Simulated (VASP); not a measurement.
A run of VASP 6.6.1 is set up as follows.

File INCAR:

```
SYSTEM = NaHF2
PREC     = Accurate       ! precision mode
ENCUT    = 520            ! plane-wave cutoff, eV
EDIFF    = 1E-6           ! SCF threshold, eV
ISMEAR   = 0              ! smearing method
SIGMA    = 0.01           ! smearing width, eV
LREAL    = .False.        ! projectors in reciprocal space
LASPH    = .True.         ! aspherical terms in the spheres
NELM     = 100            ! most SCF steps
ALGO     = Normal         ! electronic algorithm
ISIF     = 2              ! what is computed and relaxed
LWAVE    = .False.        ! write WAVECAR
LCHARG   = .False.        ! write CHGCAR
GGA      = PS             ! functional
NBANDS   = 19             ! bands
```

The input KPOINTS:

```
Automatic mesh
0
Gamma
  8 8 8
  0 0 0
```

File POSCAR:

```
NaHF2
1.0
    1.8028076845      1.0408515019      4.6057887556
   -1.8028076845      1.0408515019      4.6057887556
    0.0000000000     -2.0817030039      4.6057887556
Na H F
1 1 2
Direct
    0.0000000000      0.0000000000      0.0000000000
    0.5000000000      0.5000000000      0.5000000000
    0.4169599171      0.4169599171      0.4169599171
    0.5830400829      0.5830400829      0.5830400829
```

Potentials or basis: VASP PAW PBE potentials, release 64 (Na_pv, H, F).

Command:

```sh
$ cat potpaw_PBE.64/Na_pv/POTCAR potpaw_PBE.64/H/POTCAR potpaw_PBE.64/F/POTCAR > POTCAR
$ mpirun -np 1 vasp_std > vasp.out
```

Q: Estimate the largest force.

A: 0.067 eV/Å.

Q: What does it give for the pressure?

A: -2.0 GPa.

Forces in eV/Å, atoms in the order of the input:
```
Na   0.000  0.000  0.000
H    0.000  0.000  0.000
F    0.000  0.000 -0.067
F    0.000  0.000  0.067
```

Caveat: the PAW data sets were made with another functional, which shifts forces and pressure a little.

Time and hardware: the PBEsol single point behind this (4 atoms in its input) took 79 s on one MPI rank of Intel Xeon Platinum 8488C (Sapphire Rapids). The host was shared with other jobs, which can slow a run.
